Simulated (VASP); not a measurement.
# TiC12 (P6/mmm) in VASP: a series of runs

TiC12 is run at these levels: PBE+D3(BJ); tasks: single point.

Everything below comes from runs of VASP 6.6.1. Logs are shortened: lines on timing, memory, paths and dates and some standing lists are left out, and cuts for length are marked.

**1. The cell of the first run**

The structure is hexagonal, space group P6/mmm (No. 191). The conventional cell has a = 4.303 Å, b = 4.303 Å, c = 7.064 Å, α = 90.00°, β = 90.00°, γ = 120.00°. Within 3.1 Å of Ti (site symmetry 6/mmm) lie 12 C at 2.35 Å. C (site symmetry m) has 3 C at 1.43 to 1.44 Å within 1.9 Å.

**2. Single point, PBE+D3(BJ)**

File INCAR:

```
SYSTEM = TiC12
PREC = Accurate
ENCUT = 520
EDIFF = 1E-6
ISMEAR = 0
SIGMA = 0.1
LREAL = .FALSE.
LASPH = .TRUE.
NELM = 80
ALGO = Normal
ISIF = 2
LWAVE = .FALSE.
LCHARG = .FALSE.
GGA = PE
IVDW = 12
NBANDS = 42
```

File KPOINTS:

```
Automatic mesh
0
G
  6 6 2
  0 0 0
```

File POSCAR:

```
TiC12
1.0
    4.3026803145     -0.0000000029      0.0000000000
   -2.1513401547      3.7262304582      0.0000000000
    0.0000000000      0.0000000000      7.0642074825
Ti C
1 12
Direct
    0.0000000000      0.0000000000      0.0000000000
    0.0000000000      0.6676266565      0.7358300974
    0.6676266565      0.0000000000      0.7358300974
    0.3323733435      0.3323733435      0.7358300974
    0.6676266565      0.6676266565      0.7358300974
    0.3323733435      0.0000000000      0.7358300974
    0.0000000000      0.3323733435      0.7358300974
    0.0000000000      0.6676266565      0.2641699026
    0.6676266565      0.0000000000      0.2641699026
    0.3323733435      0.3323733435      0.2641699026
    0.6676266565      0.6676266565      0.2641699026
    0.3323733435      0.0000000000      0.2641699026
    0.0000000000      0.3323733435      0.2641699026
```

Potentials or basis: VASP PAW PBE potentials, release 64 (Ti_sv, C).

Launch:

```
$ cat potpaw_PBE.64/Ti_sv/POTCAR potpaw_PBE.64/C/POTCAR > POTCAR
$ mpirun -np 1 vasp_std > vasp.out
```

OUTCAR:

```text
SYSTEM = TiC12
   PREC = Accurate
   ENCUT = 520
   EDIFF = 1E-6
   ISMEAR = 0
   LREAL = .FALSE.
   LASPH = .TRUE.
   NELM = 80
   ISIF = 2
   GGA = PE
   IVDW = 12
 IVDW          = 12

 ion  position               nearest neighbor table
   1  0.000  0.000  0.000-   3 2.35   6 2.35   9 2.35  12 2.35   8 2.35   2 2.35   7 2.35  13 2.35
                            10 2.35  11 2.35   4 2.35   5 2.35
   2  0.000  0.668  0.736-   5 1.43   6 1.43   7 1.44   1 2.35
   3  0.668  0.000  0.736-   5 1.43   7 1.43   6 1.44   1 2.35
   4  0.332  0.332  0.736-   7 1.43   6 1.43   5 1.44   1 2.35
   5  0.668  0.668  0.736-   2 1.43   3 1.43   4 1.44   1 2.35
   6  0.332  0.000  0.736-   4 1.43   2 1.43   3 1.44   1 2.35
   7  0.000  0.332  0.736-   4 1.43   3 1.43   2 1.44   1 2.35
   8  0.000  0.668  0.264-  11 1.43  12 1.43  13 1.44   1 2.35
   9  0.668  0.000  0.264-  11 1.43  13 1.43  12 1.44   1 2.35
  10  0.332  0.332  0.264-  13 1.43  12 1.43  11 1.44   1 2.35
  11  0.668  0.668  0.264-   8 1.43   9 1.43  10 1.44   1 2.35
  12  0.332  0.000  0.264-  10 1.43   8 1.43   9 1.44   1 2.35
  13  0.000  0.332  0.264-  10 1.43   9 1.43   8 1.44   1 2.35

  LATTYP: Found a hexagonal cell.
 ALAT       =     4.3026803145
 C/A-ratio  =     1.6418155582

  Lattice vectors:

 A1 = (   4.3026803145,  -0.0000000029,   0.0000000000)
 A2 = (  -2.1513401547,   3.7262304582,   0.0000000000)
 A3 = (   0.0000000000,   0.0000000000,   7.0642074825)

Analysis of symmetry for initial positions (statically):
=====================================================================
 Subroutine PRICEL returns:
 Original cell was already a primitive cell.

 Routine SETGRP: Setting up the symmetry group for a
 hexagonal supercell.

 Subroutine GETGRP returns: Found 24 space group operations
 (whereof 24 operations were pure point group operations)
 out of a pool of 24 trial point group operations.

The static configuration has the point symmetry D_6h.

Analysis of symmetry for dynamics (positions and initial velocities):
=====================================================================
 Subroutine PRICEL returns:
 Original cell was already a primitive cell.

 Routine SETGRP: Setting up the symmetry group for a
 hexagonal supercell.

 Subroutine GETGRP returns: Found 24 space group operations
 (whereof 24 operations were pure point group operations)
 out of a pool of 24 trial point group operations.

The dynamic configuration has the point symmetry D_6h.

 Subroutine INISYM returns: Found 24 space group operations
 (whereof 24 operations are pure point group operations),
 and found     1 'primitive' translations

----------------------------------------------------------------------------------------

                                     Primitive cell

  volume of cell :     113.2589

  direct lattice vectors                    reciprocal lattice vectors
     4.302680314 -0.000000003  0.000000000     0.232413270  0.134183864  0.000000000
    -2.151340155  3.726230458  0.000000000     0.000000000  0.268367728  0.000000000
     0.000000000  0.000000000  7.064207482     0.000000000  0.000000000  0.141558696

  length of vectors
     4.302680314  4.302680315  7.064207482     0.268367728  0.268367728  0.141558696

  position of ions in fractional coordinates (direct lattice)
     0.000000000  0.000000000  0.000000000
     0.000000000  0.667626656  0.735830097
     0.667626656  1.000000000  0.735830097
     0.332373344  0.332373344  0.735830097
     0.667626656  0.667626656  0.735830097
     0.332373344  1.000000000  0.735830097
     0.000000000  0.332373344  0.735830097
     0.000000000  0.667626656  0.264169903
     0.667626656  1.000000000  0.264169903
     0.332373344  0.332373344  0.264169903
     0.667626656  0.667626656  0.264169903
     0.332373344  1.000000000  0.264169903
     0.000000000  0.332373344  0.264169903

  ion indices of the primitive-cell ions
   primitive index   ion index
                 1           1
                 2           2
                 3           3
                 4           4
                 5           5
                 6           6
                 7           7
                 8           8
                 9           9
                10          10
                11          11
                12          12
                13          13

----------------------------------------------------------------------------------------

 KPOINTS: Automatic mesh

Automatic generation of k-mesh.
 Grid dimensions read from file:
 generate k-points for:    6    6    2

 Generating k-lattice:

  Cartesian coordinates                     Fractional coordinates (reciprocal lattice)
     0.038735545  0.022363977  0.000000000     0.166666667  0.000000000  0.000000000
     0.000000000  0.044727955  0.000000000    -0.000000000  0.166666667  0.000000000
     0.000000000  0.000000000  0.070779348     0.000000000  0.000000000  0.500000000

  Length of vectors
     0.044727955  0.044727955  0.070779348

  Shift w.r.t. Gamma in fractional coordinates (k-lattice)
     0.000000000  0.000000000  0.000000000

 Subroutine IBZKPT returns following result:
 ===========================================

 Found     14 irreducible k-points:

 Following reciprocal coordinates:
            Coordinates               Weight
  0.000000  0.000000  0.000000      1.000000
  0.166667 -0.000000  0.000000      6.000000
  0.333333  0.000000  0.000000      6.000000
  0.500000 -0.000000  0.000000      3.000000
  0.166667  0.166667  0.000000      6.000000
  0.333333  0.166667  0.000000     12.000000
  0.333333  0.333333  0.000000      2.000000
  0.000000  0.000000  0.500000      1.000000
  0.166667 -0.000000  0.500000      6.000000
  0.333333  0.000000  0.500000      6.000000
  0.500000 -0.000000  0.500000      3.000000
  0.166667  0.166667  0.500000      6.000000
  0.333333  0.166667  0.500000     12.000000
  0.333333  0.333333  0.500000      2.000000
   k-points           NKPTS =     14   k-points in BZ     NKDIM =     14   number of bands    NBANDS=     42
   number of dos      NEDOS =    301   number of ions     NIONS =     13
   total plane-waves  NPLWV =  55296
   dimension x,y,z NGX =    32 NGY =   32 NGZ =   54
   dimension x,y,z NGXF=    64 NGYF=   64 NGZF=  108
   ions per type =               1  12
   NGX,Y,Z   is equivalent  to a cutoff of  12.36, 12.36, 12.71 a.u.
   NGXF,Y,Z  is equivalent  to a cutoff of  24.73, 24.73, 25.42 a.u.
 SYSTEM =  TiC12
   PREC   = accura    normal or accurate (medium, high low for compatibility)
   ISTART =      0    job   : 0-new  1-cont  2-samecut
   ICHARG =      2    charge: 1-file 2-atom 10-const
   ISPIN  =      1    spin polarized calculation?
   LNONCOLLINEAR =      F non collinear calculations
   LSORBIT =      F    spin-orbit coupling
   LASPH  =      T    aspherical Exc in radial PAW
   ENCUT  =  520.0 eV  38.22 Ry    6.18 a.u.   8.00  8.00 13.13*2*pi/ulx,y,z
   NELM   =     80;   NELMIN=  2; NELMDL= -5     # of ELM steps
   EDIFF  = 0.1E-05   stopping-criterion for ELM
   LREAL  =      F    real-space projection
   EDIFFG = 0.1E-04   stopping-criterion for IOM
   NSW    =      0    number of steps for IOM
   IBRION =     -1    ionic relax: 0-MD 1-quasi-New 2-CG
   NFREE  =      0    steps in history (QN), initial steepest desc. (CG)
   ISIF   =      2    stress and relaxation
   ISYM   =      2    0-nonsym 1-usesym 2-fastsym
   POTIM  = 0.5000    time-step for ionic-motion
   TEBEG  =    0.0;   TEEND  =   0.0 temperature during run
   PSTRESS=    0.0 pullay stress
   NELECT =      60.0000    total number of electrons
   NUPDOWN=      -1.0000    fix difference up-down
   EMIN   =  10.00;   EMAX   =-10.00  energy-range for DOS
   EFERMI =   0.00;   METHOD = LEGACY
   ISMEAR =     0;   SIGMA  =   0.10  broadening in eV -4-tet -1-fermi 0-gaus
   EFERMI_NEDOS =   21; number of points for ismear=-14 and -15
   IALGO  =     38    algorithm
   IMIX   =      4    mixing-type and parameters
     AMIX     =   0.40;   BMIX     =  1.00
     AMIX_MAG =   1.60;   BMIX_MAG =  1.00
  volume/ion in A,a.u.               =       8.71        58.79
  Fermi-wavevector in a.u.,A,eV,Ry     =   1.324650  2.503226 23.874113  1.754698
  Thomas-Fermi vector in A             =   2.454169
   LORBIT       =      0    0 simple, 1 ext, 2 COOP (PROOUT), +10 PAW based schemes
   GGA     = PE    functional components
   LHFCALC =     F    Hartree Fock is set to
   AEXX    =    0.0000 exact exchange contribution
   IVDW    =    12    specifies the selected vdW correction
   LEPSILON=     F    determine dielectric tensor
   LRPA    =     F    only Hartree local field effects (RPA)
 non-spin polarized calculation
 Gauss-broadening in eV      SIGMA  =   0.10
  energy-cutoff  :      520.00
  volume of cell :      113.26
 maximum number of plane-waves:      3078
   NGX = 17   NGY = 17   NGZ = 27

 number of electron      59.9999996 magnetization

 Free energy of the ion-electron system (eV)
  ---------------------------------------------------
  ext. energy  EPLUGINS =         0.00000000
  ---------------------------------------------------
  free energy    TOTEN  =      -117.03295305 eV

  energy without entropy =     -117.00067751  energy(sigma->0) =     -117.01681528

 E-fermi :   6.8834     XC(G=0): -10.9244

 val. band max:        6.8428482831   @ k =   0.3333   0.3333   0.0000
 cond. band min:       6.9134795828   @ k =   0.1667   0.1667   0.5000
 fundamental gap:      0.0706312997
 Fermi energy:         6.8834229143

 k-point     1 :       0.0000    0.0000    0.0000
  band No.  band energies     occupation
      1     -50.6508      2.00000
      2     -27.3490      2.00000
      3     -26.8370      2.00000
      4     -26.8370      2.00000
      5     -13.7263      2.00000
      6     -13.3548      2.00000
[... 619 lines left out ...]
     41      12.9465      0.00000
     42      12.9467      0.00000

------------------------ aborting loop because EDIFF is reached ----------------------------------------

 Edisp (eV)   -2.11846

 E8    (eV) :    -0.6889

  FORCE on cell =-STRESS in cart. coord.  units (eV):
  Direction    XX          YY          ZZ          XY          YZ          ZX
  --------------------------------------------------------------------------------------
  -------------------------------------------------------------------------------------
  Total       0.35429     0.35429    -0.01799     0.00000    -0.00000     0.00000
  in kB       5.01180     5.01180    -0.25442     0.00000    -0.00000     0.00000
  external pressure =        3.26 kB  Pullay stress =        0.00 kB

 VOLUME and BASIS-vectors are now :
 -----------------------------------------------------------------------------
  energy-cutoff  :      520.00
  volume of cell :      113.26
      direct lattice vectors                 reciprocal lattice vectors
     4.302680314 -0.000000003  0.000000000     0.232413270  0.134183864  0.000000000
    -2.151340155  3.726230458  0.000000000     0.000000000  0.268367728  0.000000000
     0.000000000  0.000000000  7.064207482     0.000000000  0.000000000  0.141558696

 POSITION                                       TOTAL-FORCE (eV/Angst)
 -----------------------------------------------------------------------------------
      0.00000      0.00000      0.00000        -0.000000     -0.000000      0.000000
     -1.43629      2.48773      5.19806         0.021843     -0.037834     -0.020425
      2.87258     -0.00000      5.19806        -0.043687      0.000000     -0.020425
      0.71505      1.23850      5.19806         0.021843      0.037834     -0.020425
      1.43629      2.48773      5.19806        -0.021843     -0.037834     -0.020425
      1.43010     -0.00000      5.19806         0.043687     -0.000000     -0.020425
     -0.71505      1.23850      5.19806        -0.021843      0.037834     -0.020425
     -1.43629      2.48773      1.86615         0.021843     -0.037834      0.020425
      2.87258     -0.00000      1.86615        -0.043687      0.000000      0.020425
      0.71505      1.23850      1.86615         0.021843      0.037834      0.020425
      1.43629      2.48773      1.86615        -0.021843     -0.037834      0.020425
      1.43010     -0.00000      1.86615         0.043687     -0.000000      0.020425
     -0.71505      1.23850      1.86615        -0.021843      0.037834      0.020425
 -----------------------------------------------------------------------------------
    total drift:                                0.000000      0.000000     -0.000000

  FREE ENERGIE OF THE ION-ELECTRON SYSTEM (eV)
  ---------------------------------------------------
  free  energy   TOTEN  =      -119.1514145960 eV

  energy  without entropy=     -119.1191390560  energy(sigma->0) =     -119.13527683
```

Wall time 36 s (1 thread of Intel Xeon 6975P-C (Granite Rapids), shared host); peak memory 0.24 GiB.

What came out:

```
Free energy                : -119.1514 eV
Pressure                   : 0.3 GPa
Largest force              : 0.048 eV/Å
Band gap on the k mesh     : zero (bands 30 and 31 overlap by 1.59 eV)
Dispersion energy per atom : -0.163 eV
```

Forces on the atoms (eV/Å):
```
Ti   0.000  0.000  0.000
C    0.022 -0.038 -0.020
C   -0.044  0.000 -0.020
C    0.022  0.038 -0.020
C   -0.022 -0.038 -0.020
C    0.044  0.000 -0.020
C   -0.022  0.038 -0.020
C    0.022 -0.038  0.020
C   -0.044  0.000  0.020
C    0.022  0.038  0.020
C   -0.022 -0.038  0.020
C    0.044  0.000  0.020
C   -0.022  0.038  0.020
```

Stress tensor (GPa, compression positive):
```
 0.50  0.00  0.00
 0.00  0.50  0.00
 0.00  0.00 -0.03
```

Levels at points of the mesh, in eV from the Fermi level:
```tsv
k point	band 26	band 27	band 28	band 29	band 30	band 31	band 32	band 33	band 34	band 35
(0.00, 0.00, 0.00)	-2.50	-2.40	-2.40	-1.91	-1.91	-0.59	-0.55	-0.55	1.94	1.94
(0.50, 0.00, 0.00)	-5.66	-4.13	-3.82	-1.66	0.35	0.38	1.15	2.10	2.14	2.29
(0.00, 0.00, 0.50)	-2.94	-2.00	-2.00	-1.30	-1.30	-1.24	-1.24	-0.33	2.26	2.26
(0.50, 0.00, 0.50)	-6.31	-4.41	-3.46	-1.29	0.27	0.38	0.42	1.76	2.00	2.80
```

Caveat: the k points lie up to 0.44 Å⁻¹ apart, too coarse for converged energies and pressures of a metal.

**3. Single point, PBE+D3(BJ)**

This run uses another cell than the first one, of 9.15 Å³/atom.

File INCAR:

```
  ALGO = Normal
  EDIFF = 1E-7
  ENCUT = 520
  GGA = PE
  ISIF = 2
  ISMEAR = 0
  IVDW = 12
  LASPH = T
  LCHARG = F
  LREAL = F
  LWAVE = F
  NBANDS = 42
  NELM = 60
  PREC = Accurate
  SIGMA = 0.1
```

File KPOINTS:

```
k-points
0
Gamma
  6 6 2
```

File POSCAR:

```
TiC12
1.0
    4.2539479900      0.0000000000      0.0000000000
   -2.1269739900      3.6840270200      0.0000000000
    0.0000000000      0.0000000000      7.5904105200
Ti C
1 12
Direct
    0.0000000000      0.0000000000      0.0000000000
    0.0000000000      0.6666666700      0.7351651500
    0.6666666700      0.0000000000      0.7351651500
    0.3333333300      0.3333333300      0.7351651500
    0.6666666700      0.6666666700      0.7351651500
    0.3333333300      0.0000000000      0.7351651500
    0.0000000000      0.3333333300      0.7351651500
    0.0000000000      0.6666666700      0.2648348500
    0.6666666700      0.0000000000      0.2648348500
    0.3333333300      0.3333333300      0.2648348500
    0.6666666700      0.6666666700      0.2648348500
    0.3333333300      0.0000000000      0.2648348500
    0.0000000000      0.3333333300      0.2648348500
```

Potentials or basis: VASP PAW PBE potentials, release 64 (Ti_sv, C).

Launch:

```
$ cat potpaw_PBE.64/Ti_sv/POTCAR potpaw_PBE.64/C/POTCAR > POTCAR
$ mpirun -np 1 vasp_std > vasp.out
```

Run time: 38 s. Hardware: 1 thread of Intel Xeon 6975P-C (Granite Rapids), shared host; peak memory 0.24 GiB.

Results (log left out):

| Item | Value |
| --- | --- |
| Free energy | -118.8309 eV |
| Pressure | 4.6 GPa |
| Largest force | 0.392 eV/Å |
| Band gap on the k mesh | zero (bands 30 and 31 overlap by 1.69 eV) |
| Dispersion energy per atom | -0.155 eV |

Forces in eV/Å, atoms in the order of the input:
```
Ti   0.000  0.000  0.000
C   -0.175  0.303  0.177
C    0.350  0.000  0.177
C   -0.175 -0.303  0.177
C    0.175  0.303  0.177
C   -0.350  0.000  0.177
C    0.175 -0.303  0.177
C   -0.175  0.303 -0.177
C    0.350  0.000 -0.177
C   -0.175 -0.303 -0.177
C    0.175  0.303 -0.177
C   -0.350  0.000 -0.177
C    0.175 -0.303 -0.177
```

Stress tensor (GPa, compression positive):
```
10.83  0.00  0.00
 0.00 10.83  0.00
 0.00  0.00 -7.83
```

Levels at points of the mesh, in eV from the Fermi level:
| k point | band 26 | band 27 | band 28 | band 29 | band 30 | band 31 | band 32 | band 33 | band 34 | band 35 |
| --- | --- | --- | --- | --- | --- | --- | --- | --- | --- | --- |
| (0.00, 0.00, 0.00) | -2.45 | -2.20 | -2.20 | -1.74 | -1.74 | -1.00 | -0.84 | -0.84 | 1.41 | 1.41 |
| (0.50, 0.00, 0.00) | -6.16 | -4.06 | -3.97 | -1.55 | 0.42 | 0.43 | 0.88 | 1.51 | 1.65 | 1.75 |
| (0.00, 0.00, 0.50) | -2.71 | -1.94 | -1.94 | -1.35 | -1.35 | -1.28 | -1.28 | -0.81 | 1.61 | 1.61 |
| (0.50, 0.00, 0.50) | -6.59 | -4.35 | -3.62 | -1.33 | 0.27 | 0.43 | 0.44 | 1.26 | 1.57 | 2.14 |

Caveat: the k points lie up to 0.41 Å⁻¹ apart, too coarse for converged energies and pressures of a metal.

The gap in the log of VASP goes by the Fermi energy; the results here count the filled bands.